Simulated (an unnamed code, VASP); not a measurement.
One calculation of Sc3Al, two programs

POSCAR

```
Sc3Al
1.0
    4.4269043408      0.0000000000      0.0000000000
    0.0000000000      4.4269043408      0.0000000000
    0.0000000000      0.0000000000      4.4269043408
Sc Al
3 1
Direct
    0.5000000000      0.0000000000      0.5000000000
    0.0000000000      0.5000000000      0.5000000000
    0.5000000000      0.5000000000      0.0000000000
    0.0000000000      0.0000000000     -0.0451782972
```

The input INCAR.step1:

```
  ALGO = Normal
  EDIFF = 1E-4
  ENCUT = 520
  GGA = PE
  ISMEAR = 0
  LASPH = True
  LCHARG = False
  LREAL = False
  LWAVE = True
  NBANDS = 26
  NELM = 100
  PREC = Accurate
  SIGMA = 0.15
```

The input INCAR.step2:

```
  ALGO = Normal
  EDIFF = 1E-6
  ENCUT = 520
  ISIF = 2
  ISMEAR = 0
  ISTART = 1
  LASPH = True
  LCHARG = False
  LMIXTAU = True
  LREAL = False
  LWAVE = False
  METAGGA = R2SCAN
  NBANDS = 26
  NELM = 100
  PREC = Accurate
  SIGMA = 0.15
```

File KPOINTS:

```
k-points
0
Gamma
  12 12 12
```

Input for the unnamed code:

```yaml
crystal:
  lattice:
    - [4.4269043408, 0.0, 0.0]
    - [0.0, 4.4269043408, 0.0]
    - [0.0, 0.0, 4.4269043408]
  atoms:
    - { symbol: Sc, position: [0.5, 0.0, 0.5] }
    - { symbol: Sc, position: [0.0, 0.5, 0.5] }
    - { symbol: Sc, position: [0.5, 0.5, 0.0] }
    - { symbol: Al, position: [0.0, 0.0, -0.0451782972] }
basis:
  ecutwfc: 500
kpoints:
  mp_grid: { grid: [12, 12, 12] }
hamiltonian:
  xc: r2scan
scf:
  occupations: { method: gaussian, width: 0.15 }
output:
  forces: true
  stress: true
  eigenvalues: true
```

Alike in both runs: task single point; functional r2SCAN; k mesh 12 × 12 × 12; occupations gaussian, width 0.15 eV; no spin polarisation.

|  | VASP | unnamed code |
| --- | --- | --- |
| version | VASP 6.6.1 | unnamed code |
| potentials or method | VASP PAW PBE potentials, release 64 (Sc_sv, Al) | scalar-relativistic, plane waves, PAW |
| plane-wave cutoff (eV) | 520 | 500 |
| valence electrons in the cell | 36 | 36 |

|  | VASP | unnamed code | unnamed code less VASP |
| --- | --- | --- | --- |
| gap on the k mesh at the Fermi level (eV) | none | none | - |
| pressure (GPa) | 0.7 | 0.5 | -0.19 |
| traceless stress, the component that is largest in VASP (GPa) | 0.06 | 0.06 | +0.001 |
| rms of the force components (eV/Å) | 0.299 | 0.296 | -0.0025 |

VASP's potentials were made for PBE, not for r2SCAN. Atom by atom the forces differ by 0.004 eV/Å (rms over components). A gap of «none» marks a metal or a gap that the smearing closes.

How long it took:

- unnamed code: 141 s of wall time on 1 thread of an Intel Xeon at 2.5 GHz (Skylake/Cascade Lake), started by `dft run input.yaml --threads 1 --pin off --max-ram 2560MiB --backend cpu --events-out ev --progress --plain --runs-dir out`.

Each time is that of a single run on a host shared with other jobs, which can slow it. A time includes anything else that the run computed. The unnamed code was a development build. These times show the scale of the cost.
